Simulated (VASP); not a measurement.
# Al in VASP: single point with PBE

Aim: the single point of Al with PBE.

Everything below comes from runs of VASP 6.6.1. Logs are shortened: lines on timing, memory, paths and dates and some standing lists are left out, and cuts for length are marked.

### Step 1. The cell of the first run

The cell holds a slab with vacuum, 8 atoms: a = 2.862 Å, b = 4.048 Å, c = 27.018 Å, α = 90.00°, β = 90.00°, γ = 90.00°.

### Step 2. Single point, PBE

INCAR reads:

```
ALGO = Fast ; DIPOL = 0.5 0.5 0.500
EDIFF = 1E-6 ; ENCUT = 520
GGA = PE ; IDIPOL = 3
ISIF = 2 ; ISMEAR = 0
LASPH = True ; LCHARG = True
LDIPOL = True ; LELF = True
LREAL = False ; LVACPOTAV = True
LVHAR = True ; LWAVE = False
NBANDS = 22 ; NELM = 100
PREC = Accurate ; SIGMA = 0.1
```

KPOINTS reads:

```
k-points
0
Gamma
  37 26 1
```

POSCAR reads:

```
Al
1.0
    2.8623399700      0.0000000000      0.0000000000
    0.0000000000      4.0479600000      0.0000000000
    0.0000000000      0.0000000000     27.0181901375
Al
8
Direct
    0.5000000000      0.5000000000      0.3146028641
    0.0000000000      0.0000000000      0.3675734729
    0.5000000000      0.5000000000      0.4205440817
    0.0000000000      0.0000000000      0.4735146904
    0.5000000000      0.5000000000      0.5277788816
    0.0000000000      0.0000000000      0.5796476662
    0.5000000000      0.5000000000      0.6343132930
    0.0000000000      0.0000000000      0.6823332586
```

Potentials or basis: VASP PAW PBE potentials, release 64 (Al).

On the command line:

```
$ cat potpaw_PBE.64/Al/POTCAR > POTCAR
$ mpirun -np 1 vasp_std > vasp.out
```

OUTCAR:

```text
EDIFF = 1E-6
   ENCUT = 520
   GGA = PE
   ISIF = 2
   ISMEAR = 0
   LASPH = True
   LREAL = False
   NELM = 100
   PREC = Accurate

 ion  position               nearest neighbor table
   1  0.500  0.500  0.315-   3 2.86   2 2.86   2 2.86   2 2.86   2 2.86
   2  0.000  0.000  0.368-   4 2.86   1 2.86   1 2.86   1 2.86   1 2.86   3 2.86   3 2.86   3 2.86
                             3 2.86
   3  0.500  0.500  0.421-   1 2.86   4 2.86   4 2.86   4 2.86   4 2.86   2 2.86   2 2.86   2 2.86
                             2 2.86   5 2.90
   4  0.000  0.000  0.474-   2 2.86   3 2.86   3 2.86   3 2.86   3 2.86   6 2.87   5 2.88   5 2.88
                             5 2.88   5 2.88
   5  0.500  0.500  0.528-   6 2.85   6 2.85   6 2.85   6 2.85   7 2.88   4 2.88   4 2.88   4 2.88
                             4 2.88   3 2.90
   6  0.000  0.000  0.580-   8 2.77   5 2.85   5 2.85   5 2.85   5 2.85   4 2.87   7 2.89   7 2.89
                             7 2.89   7 2.89
   7  0.500  0.500  0.634-   8 2.80   8 2.80   8 2.80   8 2.80   5 2.88   6 2.89   6 2.89   6 2.89
                             6 2.89
   8  0.000  0.000  0.682-   6 2.77   7 2.80   7 2.80   7 2.80   7 2.80

  LATTYP: Found a simple orthorhombic cell.
 ALAT       =     2.8623399700
 B/A-ratio  =     1.4142135604
 C/A-ratio  =     9.4391967484

  Lattice vectors:

 A1 = (   2.8623399700,   0.0000000000,   0.0000000000)
 A2 = (   0.0000000000,   4.0479600000,   0.0000000000)
 A3 = (   0.0000000000,   0.0000000000,  27.0181901375)

Analysis of symmetry for initial positions (statically):
=====================================================================
 Subroutine PRICEL returns:
 Original cell was already a primitive cell.

 Routine SETGRP: Setting up the symmetry group for a
 simple orthorhombic supercell.

 Subroutine GETGRP returns: Found  4 space group operations
 (whereof  4 operations were pure point group operations)
 out of a pool of  8 trial point group operations.

The static configuration has the point symmetry C_2v.

Analysis of symmetry for dynamics (positions and initial velocities):
=====================================================================
 Subroutine PRICEL returns:
 Original cell was already a primitive cell.

 Routine SETGRP: Setting up the symmetry group for a
 simple orthorhombic supercell.

 Subroutine GETGRP returns: Found  4 space group operations
 (whereof  4 operations were pure point group operations)
 out of a pool of  8 trial point group operations.

The dynamic configuration has the point symmetry C_2v.

 Subroutine INISYM returns: Found  4 space group operations
 (whereof  4 operations are pure point group operations),
 and found     1 'primitive' translations

----------------------------------------------------------------------------------------

                                     Primitive cell

  volume of cell :     313.0500

  direct lattice vectors                    reciprocal lattice vectors
     2.862339970  0.000000000  0.000000000     0.349364510  0.000000000  0.000000000
     0.000000000  4.047960000  0.000000000     0.000000000  0.247038014  0.000000000
     0.000000000  0.000000000 27.018190137     0.000000000  0.000000000  0.037012102

  length of vectors
     2.862339970  4.047960000 27.018190137     0.349364510  0.247038014  0.037012102

  position of ions in fractional coordinates (direct lattice)
     0.500000000  0.500000000  0.314602864
     0.000000000  0.000000000  0.367573473
     0.500000000  0.500000000  0.420544082
     0.000000000  0.000000000  0.473514690
     0.500000000  0.500000000  0.527778882
     0.000000000  0.000000000  0.579647666
     0.500000000  0.500000000  0.634313293
     0.000000000  0.000000000  0.682333259

  ion indices of the primitive-cell ions
   primitive index   ion index
                 1           1
                 2           2
                 3           3
                 4           4
                 5           5
                 6           6
                 7           7
                 8           8

----------------------------------------------------------------------------------------

 KPOINTS: k-points

Automatic generation of k-mesh.
 Grid dimensions read from file:
 generate k-points for:   37   26    1

 Generating k-lattice:

  Cartesian coordinates                     Fractional coordinates (reciprocal lattice)
     0.009442284  0.000000000  0.000000000     0.027027027  0.000000000  0.000000000
     0.000000000  0.009501462  0.000000000     0.000000000  0.038461538  0.000000000
     0.000000000  0.000000000  0.037012102     0.000000000  0.000000000  1.000000000

  Length of vectors
     0.009442284  0.009501462  0.037012102

  Shift w.r.t. Gamma in fractional coordinates (k-lattice)
     0.000000000  0.000000000  0.000000000

 Subroutine IBZKPT returns following result:
 ===========================================

 Found    266 irreducible k-points:

 Following reciprocal coordinates:
            Coordinates               Weight
  0.000000  0.000000  0.000000      1.000000
  0.027027  0.000000  0.000000      2.000000
  0.054054  0.000000  0.000000      2.000000
  0.081081  0.000000  0.000000      2.000000
  0.108108  0.000000  0.000000      2.000000
  0.135135  0.000000  0.000000      2.000000
[... 16 lines left out ...]
  0.081081  0.038462  0.000000      4.000000
  0.108108  0.038462  0.000000      4.000000
 [... further k-points ...]
   k-points           NKPTS =    266   k-points in BZ     NKDIM =    266   number of bands    NBANDS=     22
   number of dos      NEDOS =    301   number of ions     NIONS =      8
   total plane-waves  NPLWV = 151200
   dimension x,y,z NGX =    24 NGY =   30 NGZ =  210
   dimension x,y,z NGXF=    48 NGYF=   60 NGZF=  420
   ions per type =               8
   NGX,Y,Z   is equivalent  to a cutoff of  13.94, 12.32, 12.92 a.u.
   NGXF,Y,Z  is equivalent  to a cutoff of  27.88, 24.64, 25.84 a.u.
 SYSTEM =  unknown system
   PREC   = accura    normal or accurate (medium, high low for compatibility)
   ISTART =      0    job   : 0-new  1-cont  2-samecut
   ICHARG =      2    charge: 1-file 2-atom 10-const
   ISPIN  =      1    spin polarized calculation?
   LNONCOLLINEAR =      F non collinear calculations
   LSORBIT =      F    spin-orbit coupling
   LASPH  =      T    aspherical Exc in radial PAW
   ENCUT  =  520.0 eV  38.22 Ry    6.18 a.u.   5.32  7.53 50.24*2*pi/ulx,y,z
   NELM   =    100;   NELMIN=  2; NELMDL= -5     # of ELM steps
   EDIFF  = 0.1E-05   stopping-criterion for ELM
   LREAL  =      F    real-space projection
   EDIFFG = 0.1E-04   stopping-criterion for IOM
   NSW    =      0    number of steps for IOM
   IBRION =     -1    ionic relax: 0-MD 1-quasi-New 2-CG
   NFREE  =      0    steps in history (QN), initial steepest desc. (CG)
   ISIF   =      2    stress and relaxation
   ISYM   =      2    0-nonsym 1-usesym 2-fastsym
   POTIM  = 0.5000    time-step for ionic-motion
   TEBEG  =    0.0;   TEEND  =   0.0 temperature during run
   PSTRESS=    0.0 pullay stress
   NELECT =      24.0000    total number of electrons
   NUPDOWN=      -1.0000    fix difference up-down
   EMIN   =  10.00;   EMAX   =-10.00  energy-range for DOS
   EFERMI =   0.00;   METHOD = LEGACY
   ISMEAR =     0;   SIGMA  =   0.10  broadening in eV -4-tet -1-fermi 0-gaus
   EFERMI_NEDOS =   21; number of points for ismear=-14 and -15
   IALGO  =     68    algorithm
   IMIX   =      4    mixing-type and parameters
     AMIX     =   0.40;   BMIX     =  1.00
     AMIX_MAG =   1.60;   BMIX_MAG =  1.00
  volume/ion in A,a.u.               =      39.13       264.07
  Fermi-wavevector in a.u.,A,eV,Ry     =   0.695463  1.314234  6.580713  0.483669
  Thomas-Fermi vector in A             =   1.778242
   LORBIT       =      0    0 simple, 1 ext, 2 COOP (PROOUT), +10 PAW based schemes
   GGA     = PE    functional components
   LHFCALC =     F    Hartree Fock is set to
   AEXX    =    0.0000 exact exchange contribution
   IVDW    =     0    specifies the selected vdW correction
   LEPSILON=     F    determine dielectric tensor
   LRPA    =     F    only Hartree local field effects (RPA)
 non-spin polarized calculation
 RMM-DIIS sequential band-by-band and
 Gauss-broadening in eV      SIGMA  =   0.10
  energy-cutoff  :      520.00
  volume of cell :      313.05
 maximum number of plane-waves:      8479
 NGX is ok and might be reduce to    24

 dipolmoment           0.000000      0.000000      0.000364 electrons x Angstroem

 number of electron      24.0000000 magnetization

 dipolmoment           0.000000      0.000000     -0.000868 electrons x Angstroem

 Free energy of the ion-electron system (eV)
  ---------------------------------------------------
  ext. energy  EPLUGINS =         0.00000000
  ---------------------------------------------------
  free energy    TOTEN  =       -28.54224034 eV

  energy without entropy =      -28.52364724  energy(sigma->0) =      -28.53294379

 E-fermi :   1.0124     XC(G=0):  -5.0745

 val. band max:        1.0104016478   @ k =   0.2162   0.1538   0.0000
 cond. band min:       1.0164205761   @ k =   0.3784   0.4231   0.0000
 fundamental gap:      0.0060189283
 Fermi energy:         1.0124348894

 k-point     1 :       0.0000    0.0000    0.0000
  band No.  band energies     occupation
      1      -9.7939      2.00000
      2      -9.0880      2.00000
      3      -7.8680      2.00000
      4      -6.2543      2.00000
      5      -4.3166      2.00000
      6      -2.3065      2.00000
[... 14 lines left out ...]
     21       5.8006      0.00000
     22       6.8495      0.00000

 k-point     2 :       0.0270    0.0000    0.0000
  band No.  band energies     occupation
      1      -9.7807      2.00000
      2      -9.0748      2.00000
      3      -7.8550      2.00000
      4      -6.2413      2.00000
      5      -4.3038      2.00000
      6      -2.2940      2.00000
[... 14 lines left out ...]
     21       5.8130      0.00000
     22       7.0381      0.00000
[... 523 lines left out ...]
     21       5.6380      0.00000
     22       5.7026      0.00000

 k-point    24 :       0.1081    0.0385    0.0000
  band No.  band energies     occupation
      1      -9.5698      2.00000
      2      -8.8649      2.00000
      3      -7.6465      2.00000
      4      -6.0349      2.00000
      5      -4.1007      2.00000
      6      -2.1015      2.00000
[... 14 lines left out ...]
     21       5.7535      0.00000
     22       5.8876      0.00000

 [... further k-points ...]
[... 5 lines left out ...]
  --------------------------------------------------------------------------------------
  -------------------------------------------------------------------------------------
  Total       -3.3100293     -1.5819735      0.4157828      0.0000000      0.0000000      0.0000000
  in kB      -16.9405981     -8.0964775      2.1279599      0.0000000      0.0000000      0.0000000
  external PRESSURE =      -7.6363719 kB  Pullay stress =       0.0000000 kB

 VOLUME and BASIS-vectors are now :
 -----------------------------------------------------------------------------
  energy-cutoff  :      520.00
  volume of cell :      313.05
      direct lattice vectors                 reciprocal lattice vectors
     2.862339970  0.000000000  0.000000000     0.349364510  0.000000000  0.000000000
     0.000000000  4.047960000  0.000000000     0.000000000  0.247038014  0.000000000
     0.000000000  0.000000000 27.018190137     0.000000000  0.000000000  0.037012102

 POSITION                                       TOTAL-FORCE (eV/Angst)
 -----------------------------------------------------------------------------------
      1.43117      2.02398      8.50000         0.000000      0.000000      0.159199
      0.00000      0.00000      9.93117         0.000000      0.000000     -0.196999
      1.43117      2.02398     11.36234         0.000000      0.000000      0.001708
      0.00000      0.00000     12.79351         0.000000      0.000000     -0.017972
      1.43117      2.02398     14.25963         0.000000      0.000000     -0.032635
      0.00000      0.00000     15.66103         0.000000      0.000000     -0.041919
      1.43117      2.02398     17.13800         0.000000      0.000000      0.011296
      0.00000      0.00000     18.43541         0.000000      0.000000      0.117322
 -----------------------------------------------------------------------------------
    total drift:                                0.000000     -0.000000     -0.000008

  FREE ENERGIE OF THE ION-ELECTRON SYSTEM (eV)
  ---------------------------------------------------
  free  energy   TOTEN  =       -28.5422403382 eV

  energy  without entropy=      -28.5236472405  energy(sigma->0) =      -28.53294379

 vacuum level on the upper side and lower side of the slab         5.161         5.174
```

Wall time 56 min (1 thread of Oxide Virtual Turin-like, shared host); peak memory 1.2 GiB.

What came out:

| Quantity | Value |
| --- | --- |
| Free energy | -28.5422 eV |
| Largest force | 0.197 eV/Å |
| Band gap on the k mesh | zero (bands 12 and 13 overlap by 2.72 eV) |

Forces in eV/Å, atoms in the order of the input:
```
Al   0.000  0.000  0.159
Al   0.000  0.000 -0.197
Al   0.000  0.000  0.002
Al   0.000  0.000 -0.018
Al   0.000  0.000 -0.033
Al   0.000  0.000 -0.042
Al   0.000  0.000  0.011
Al   0.000  0.000  0.117
```

Levels at points of the mesh, in eV from the Fermi level:
| k point | band 10 | band 11 | band 12 | band 13 | band 14 | band 15 |
| --- | --- | --- | --- | --- | --- | --- |
| (0.00, 0.00, 0.00) | -1.28 | -0.86 | -0.55 | 0.42 | 0.68 | 1.07 |
| (0.00, 0.50, 0.00) | -3.17 | -1.08 | -1.06 | 1.16 | 1.20 | 3.34 |
